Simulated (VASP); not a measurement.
# Ag in VASP: further runs

The runs below take Ag through single point, with PBE.

Program: VASP 6.6.1. These are calculated values, not measurements. Logs are shortened: lines on timing, memory, paths and dates and some standing lists are left out, and cuts for length are marked.

## Step 1: The cell of the first run

The cell holds a slab with vacuum, 1 atom: a = 2.797 Å, b = 2.797 Å, c = 23.800 Å, α = 90.00°, β = 90.00°, γ = 120.00°.

## Step 2: Single point, PBE

INCAR reads:

```
SYSTEM = Ag
ALGO = Normal
DIPOL = 0.5 0.5 0.462
EDIFF = 1E-6
ENCUT = 400
GGA = PE
GGA_COMPAT = .False.
IDIPOL = 3
ISIF = 2
ISMEAR = -1
LASPH = .True.
LCHARG = .False.
LDIPOL = .True.
LREAL = .False.
LWAVE = .False.
NBANDS = 12
NELM = 120
NELMDL = -8
PREC = Accurate
SIGMA = 0.05
```

KPOINTS reads:

```
k-points
0
Gamma
  12 12 1
  0 0 0
```

POSCAR reads:

```
Ag
1.0
    2.7971066070      0.0000000000      0.0000000000
   -1.3985533035      2.4223653788      0.0000000000
    0.0000000000      0.0000000000     23.8000000000
Ag
1
Direct
    0.0000000000      0.0000000000      0.4621848740
```

Potentials or basis: VASP PAW PBE potentials, release 64 (Ag).

Command:

```sh
> cat potpaw_PBE.64/Ag/POTCAR > POTCAR
> mpirun -np 1 vasp_std > vasp.out
```

OUTCAR:

```text
SYSTEM = Ag
   EDIFF = 1E-6
   ENCUT = 400
   GGA = PE
   ISIF = 2
   ISMEAR = -1
   LASPH = .True.
   LREAL = .False.
   NELM = 120
   NELMDL = -8
   PREC = Accurate

 ion  position               nearest neighbor table
   1  0.000  0.000  0.462-

  LATTYP: Found a hexagonal cell.
 ALAT       =     2.7971066070
 C/A-ratio  =     8.5087926003

  Lattice vectors:

 A1 = (   2.7971066070,   0.0000000000,   0.0000000000)
 A2 = (  -1.3985533035,   2.4223653788,   0.0000000000)
 A3 = (   0.0000000000,   0.0000000000,  23.8000000000)

Analysis of symmetry for initial positions (statically):
=====================================================================
 Subroutine PRICEL returns:
 Original cell was already a primitive cell.

 Routine SETGRP: Setting up the symmetry group for a
 hexagonal supercell.

 Subroutine GETGRP returns: Found 24 space group operations
 (whereof 12 operations were pure point group operations)
 out of a pool of 24 trial point group operations.

The static configuration has the point symmetry C_6v.
 The point group associated with its full space group is D_6h.

Analysis of symmetry for dynamics (positions and initial velocities):
=====================================================================
 Subroutine PRICEL returns:
 Original cell was already a primitive cell.

 Routine SETGRP: Setting up the symmetry group for a
 hexagonal supercell.

 Subroutine GETGRP returns: Found 24 space group operations
 (whereof 12 operations were pure point group operations)
 out of a pool of 24 trial point group operations.

The dynamic configuration has the point symmetry C_6v.
 The point group associated with its full space group is D_6h.

 Subroutine INISYM returns: Found 24 space group operations
 (whereof 12 operations are pure point group operations),
 and found     1 'primitive' translations

----------------------------------------------------------------------------------------

                                     Primitive cell

  volume of cell :     161.2596

  direct lattice vectors                    reciprocal lattice vectors
     2.797106607  0.000000000  0.000000000     0.357512294  0.206409819  0.000000000
    -1.398553303  2.422365379  0.000000000     0.000000000  0.412819639  0.000000000
     0.000000000  0.000000000 23.800000000     0.000000000  0.000000000  0.042016807

  length of vectors
     2.797106607  2.797106607 23.800000000     0.412819639  0.412819639  0.042016807

  position of ions in fractional coordinates (direct lattice)
     0.000000000  0.000000000  0.462184874

  ion indices of the primitive-cell ions
   primitive index   ion index
                 1           1

----------------------------------------------------------------------------------------

 KPOINTS: k-points

Automatic generation of k-mesh.
 Grid dimensions read from file:
 generate k-points for:   12   12    1

 Generating k-lattice:

  Cartesian coordinates                     Fractional coordinates (reciprocal lattice)
     0.029792691  0.017200818  0.000000000     0.083333333  0.000000000  0.000000000
     0.000000000  0.034401637  0.000000000     0.000000000  0.083333333  0.000000000
     0.000000000  0.000000000  0.042016807     0.000000000  0.000000000  1.000000000

  Length of vectors
     0.034401637  0.034401637  0.042016807

  Shift w.r.t. Gamma in fractional coordinates (k-lattice)
     0.000000000  0.000000000  0.000000000

 Subroutine IBZKPT returns following result:
 ===========================================

 Found     19 irreducible k-points:

 Following reciprocal coordinates:
            Coordinates               Weight
  0.000000  0.000000  0.000000      1.000000
  0.083333  0.000000  0.000000      6.000000
  0.166667  0.000000  0.000000      6.000000
  0.250000 -0.000000  0.000000      6.000000
  0.333333 -0.000000  0.000000      6.000000
  0.416667  0.000000  0.000000      6.000000
[... 11 lines left out ...]
  0.333333  0.250000  0.000000     12.000000
  0.333333  0.333333  0.000000      2.000000
   k-points           NKPTS =     19   k-points in BZ     NKDIM =     19   number of bands    NBANDS=     12
   number of dos      NEDOS =    301   number of ions     NIONS =      1
   total plane-waves  NPLWV =  51840
   dimension x,y,z NGX =    18 NGY =   18 NGZ =  160
   dimension x,y,z NGXF=    36 NGYF=   36 NGZF=  320
   ions per type =               1
   NGX,Y,Z   is equivalent  to a cutoff of  10.70, 10.70, 11.18 a.u.
   NGXF,Y,Z  is equivalent  to a cutoff of  21.40, 21.40, 22.35 a.u.
 SYSTEM =  Ag
   PREC   = accura    normal or accurate (medium, high low for compatibility)
   ISTART =      0    job   : 0-new  1-cont  2-samecut
   ICHARG =      2    charge: 1-file 2-atom 10-const
   ISPIN  =      1    spin polarized calculation?
   LNONCOLLINEAR =      F non collinear calculations
   LSORBIT =      F    spin-orbit coupling
   LASPH  =      T    aspherical Exc in radial PAW
   ENCUT  =  400.0 eV  29.40 Ry    5.42 a.u.   4.56  4.56 38.81*2*pi/ulx,y,z
   NELM   =    120;   NELMIN=  2; NELMDL= -8     # of ELM steps
   EDIFF  = 0.1E-05   stopping-criterion for ELM
   LREAL  =      F    real-space projection
   EDIFFG = 0.1E-04   stopping-criterion for IOM
   NSW    =      0    number of steps for IOM
   IBRION =     -1    ionic relax: 0-MD 1-quasi-New 2-CG
   NFREE  =      0    steps in history (QN), initial steepest desc. (CG)
   ISIF   =      2    stress and relaxation
   ISYM   =      2    0-nonsym 1-usesym 2-fastsym
   POTIM  = 0.5000    time-step for ionic-motion
   TEBEG  =    0.0;   TEEND  =   0.0 temperature during run
   PSTRESS=    0.0 pullay stress
   NELECT =      11.0000    total number of electrons
   NUPDOWN=      -1.0000    fix difference up-down
   EMIN   =  10.00;   EMAX   =-10.00  energy-range for DOS
   EFERMI =   0.00;   METHOD = LEGACY
   ISMEAR =    -1;   SIGMA  =   0.05  broadening in eV -4-tet -1-fermi 0-gaus
   EFERMI_NEDOS =   21; number of points for ismear=-14 and -15
   IALGO  =     38    algorithm
   IMIX   =      4    mixing-type and parameters
     AMIX     =   0.40;   BMIX     =  1.00
     AMIX_MAG =   1.60;   BMIX_MAG =  1.00
  volume/ion in A,a.u.               =     161.26      1088.23
  Fermi-wavevector in a.u.,A,eV,Ry     =   0.668904  1.264045  6.087691  0.447433
  Thomas-Fermi vector in A             =   1.743957
   LORBIT       =      0    0 simple, 1 ext, 2 COOP (PROOUT), +10 PAW based schemes
   GGA     = PE    functional components
   LHFCALC =     F    Hartree Fock is set to
   AEXX    =    0.0000 exact exchange contribution
   IVDW    =     0    specifies the selected vdW correction
   LEPSILON=     F    determine dielectric tensor
   LRPA    =     F    only Hartree local field effects (RPA)
 non-spin polarized calculation
  energy-cutoff  :      400.00
  volume of cell :      161.26
 maximum number of plane-waves:      2974
   NGX =  9   NGY =  9   NGZ = 77

 dipolmoment           0.000000      0.000000     -0.000023 electrons x Angstroem

 number of electron      10.9999992 magnetization

 dipolmoment           0.000000      0.000000      0.000001 electrons x Angstroem

 Free energy of the ion-electron system (eV)
  ---------------------------------------------------
  ext. energy  EPLUGINS =         0.00000000
  ---------------------------------------------------
  free energy    TOTEN  =        -2.21046845 eV

  energy without entropy =       -2.20206768  energy(sigma->0) =       -2.20626806

 E-fermi :  -3.1578     XC(G=0):  -1.9288

 val. band max:       -3.2132462083   @ k =   0.2500   0.1667   0.0000
 cond. band min:      -3.0767299450   @ k =   0.3333   0.0833   0.0000
 fundamental gap:      0.1365162633
 Fermi energy:        -3.1578423113

 k-point     1 :       0.0000    0.0000    0.0000
  band No.  band energies     occupation
      1      -9.0983      2.00000
      2      -7.3333      2.00000
      3      -7.3333      2.00000
      4      -6.4677      2.00000
      5      -6.0137      2.00000
      6      -6.0137      2.00000
      7      -2.2388      0.00000
      8       1.0743      0.00000
      9       1.5015      0.00000
     10       1.5540      0.00000
     11       2.4309      0.00000
     12       2.7548      0.00000

 k-point     2 :       0.0833    0.0000    0.0000
  band No.  band energies     occupation
      1      -8.9080      2.00000
      2      -7.3981      2.00000
      3      -7.2198      2.00000
      4      -6.3864      2.00000
      5      -6.1975      2.00000
      6      -6.0365      2.00000
      7      -1.9345      0.00000
      8       1.2466      0.00000
      9       1.6860      0.00000
     10       1.7297      0.00000
     11       2.6176      0.00000
     12       2.9278      0.00000

 k-point     3 :       0.1667    0.0000    0.0000
  band No.  band energies     occupation
      1      -8.4694      2.00000
      2      -7.4759      2.00000
      3      -6.8989      2.00000
      4      -6.6131      2.00000
      5      -6.1135      2.00000
      6      -6.0983      2.00000
      7      -1.1428      0.00000
      8       1.7636      0.00000
      9       2.2359      0.00000
     10       2.2572      0.00000
     11       3.1741      0.00000
     12       3.4471      0.00000

 k-point     4 :       0.2500   -0.0000    0.0000
  band No.  band energies     occupation
      1      -8.3496      2.00000
      2      -7.1300      2.00000
      3      -7.0623      2.00000
      4      -6.4310      2.00000
      5      -6.1815      2.00000
      6      -5.4966      2.00000
      7      -0.0255      0.00000
      8       2.6255      0.00000
      9       3.1375      0.00000
     10       3.1434      0.00000
     11       4.0903      0.00000
     12       4.3129      0.00000

 k-point     5 :       0.3333   -0.0000    0.0000
  band No.  band energies     occupation
      1      -8.5556      2.00000
      2      -7.4332      2.00000
      3      -6.6410      2.00000
      4      -6.2634      2.00000
      5      -5.9219      2.00000
      6      -4.2580      2.00000
      7       1.3415      0.00000
      8       3.8218      0.00000
      9       4.3676      0.00000
     10       4.3989      0.00000
     11       5.3491      0.00000
     12       5.4985      0.00000
[... 153 lines left out ...]
      1      -8.3116      2.00000
      2      -7.6007      2.00000
      3      -6.6506      2.00000
      4      -6.2921      2.00000
      5      -6.1720      2.00000
      6       0.1748      0.00000
      7       2.0918      0.00000
      8       4.6804      0.00000
      9       6.6244      0.00000
     10       7.7386      0.00000
     11       7.9664      0.00000
     12       8.0483      0.00000

 k-point    17 :       0.2500    0.2500    0.0000
  band No.  band energies     occupation
      1      -7.8462      2.00000
      2      -7.4568      2.00000
      3      -7.0611      2.00000
      4      -6.7192      2.00000
      5      -6.1543      2.00000
      6      -1.3869      0.00000
      7       3.4033      0.00000
      8       5.4361      0.00000
      9       5.9197      0.00000
     10       6.3339      0.00000
     11       6.3445      0.00000
     12       6.3644      0.00000

 k-point    18 :       0.3333    0.2500    0.0000
  band No.  band energies     occupation
      1      -7.7915      2.00000
      2      -7.4325      2.00000
      3      -6.9056      2.00000
      4      -6.8267      2.00000
      5      -6.2766      2.00000
      6       0.6895      0.00000
      7       3.2813      0.00000
      8       5.0006      0.00000
      9       5.5118      0.00000
     10       7.5538      0.00000
     11       7.6041      0.00000
     12       8.1022      0.00000

 k-point    19 :       0.3333    0.3333    0.0000
  band No.  band energies     occupation
      1      -7.2731      2.00000
      2      -7.2731      2.00000
      3      -7.2028      2.00000
      4      -7.2028      2.00000
      5      -6.3340      2.00000
      6       2.9452      0.00000
      7       2.9452      0.00000
      8       3.1404      0.00000
      9       6.0584      0.00000
     10       7.9487      0.00000
     11       7.9487      0.00000
     12       9.4292      0.00000

------------------------ aborting loop because EDIFF is reached ----------------------------------------

 vacuum level on the upper side and lower side of the slab       (xc-potential included)        -0.014        -0.014

  FORCE on cell =-STRESS in cart. coord.  units (eV):
  Direction    XX          YY          ZZ          XY          YZ          ZX
  --------------------------------------------------------------------------------------
  -------------------------------------------------------------------------------------
  Total       -0.0686186     -0.0686186     -0.0493740      0.0000000      0.0000000     -0.0000000
  in kB       -0.6817531     -0.6817531     -0.4905504      0.0000000      0.0000000     -0.0000000
  external PRESSURE =      -0.6180188 kB  Pullay stress =       0.0000000 kB

 VOLUME and BASIS-vectors are now :
 -----------------------------------------------------------------------------
  energy-cutoff  :      400.00
  volume of cell :      161.26
      direct lattice vectors                 reciprocal lattice vectors
     2.797106607  0.000000000  0.000000000     0.357512294  0.206409819  0.000000000
    -1.398553303  2.422365379  0.000000000     0.000000000  0.412819639  0.000000000
     0.000000000  0.000000000 23.800000000     0.000000000  0.000000000  0.042016807

 POSITION                                       TOTAL-FORCE (eV/Angst)
 -----------------------------------------------------------------------------------
      0.00000      0.00000     11.00000        -0.000000     -0.000000     -0.000000
 -----------------------------------------------------------------------------------
    total drift:                               -0.000000     -0.000000      0.000005

  FREE ENERGIE OF THE ION-ELECTRON SYSTEM (eV)
  ---------------------------------------------------
  free  energy   TOTEN  =        -2.2104684513 eV

  energy  without entropy=       -2.2020676762  energy(sigma->0) =       -2.20626806

 vacuum level on the upper side and lower side of the slab         1.328         1.329
```

Run time: 42 s. Hardware: 1 thread of Intel Xeon (Emerald Rapids), shared host; peak memory 0.21 GiB.

Results:

```
Free energy            : -2.2105 eV
Band gap on the k mesh : zero (an odd number of electrons rules out a gap without spin polarisation)
```

Levels at points of the mesh, in eV from the Fermi level:
```tsv
k point	band 2	band 3	band 4	band 5	band 6	band 7	band 8	band 9	band 10	band 11
(0.00, 0.00, 0.00)	-4.18	-4.18	-3.31	-2.86	-2.86	0.92	4.23	4.66	4.71	5.59
(0.50, 0.00, 0.00)	-4.60	-3.19	-3.12	-2.20	1.97	5.02	7.13	9.34	10.33	10.69
```

## Step 3: Single point, PBE, non-collinear spin, zero start, spin-orbit coupling

This run uses another cell than the first one.

INCAR reads:

```
PREC     = Accurate       # precision mode
ENCUT    = 400            # plane-wave cutoff, eV
EDIFF    = 1E-6           # SCF threshold, eV
ISMEAR   = -1             # smearing method
SIGMA    = 0.05           # smearing width, eV
LREAL    = F              # projectors in reciprocal space
LASPH    = T              # aspherical terms in the spheres
NELM     = 200            # most SCF steps
ALGO     = Normal         # electronic algorithm
ISIF     = 2              # what is computed and relaxed
LWAVE    = F              # write WAVECAR
LCHARG   = F              # write CHGCAR
MAGMOM   = 0 0 0          # initial moments
LORBIT   = 11             # projections on sites
LSORBIT  = T              # spin-orbit coupling
GGA_COMPAT= F            
LORBMOM  = T            
LMAXMIX  = 4              # l up to which the mixer works
LDIPOL   = T            
IDIPOL   = 3            
DIPOL    = 0.5 0.5 0.500
GGA      = PE             # functional
NBANDS   = 22             # bands
NELMDL   = -8
```

KPOINTS reads:

```
Automatic mesh
0
Gamma
  12 12 1
```

POSCAR reads:

```
Ag
1.0
    2.7971058870      0.0000000000      0.0000000000
   -1.3985529435      2.4223647552      0.0000000000
    0.0000000000      0.0000000000     16.0000000000
Ag
1
Direct
    0.0000000000      0.0000000000      0.5000000000
```

Potentials or basis: VASP PAW PBE potentials, release 64 (Ag).

Command:

```sh
> cat potpaw_PBE.64/Ag/POTCAR > POTCAR
> mpirun -np 1 vasp_ncl > vasp.out
```

Wall time 2.6 min (1 thread of Intel Xeon 8481C, shared host); peak memory 0.32 GiB.

The run converged. Its results:

```
Free energy                                           : -2.2342 eV
Net moment                                            : 0.00 μB per cell
Valence electrons inside the program's atomic spheres : Ag 9.83
```

Moments on the atoms (μB; x, y, z):
```
Ag  0.00 0.00 0.00
```

The gap in the log of VASP goes by the Fermi energy; the results here count the filled bands.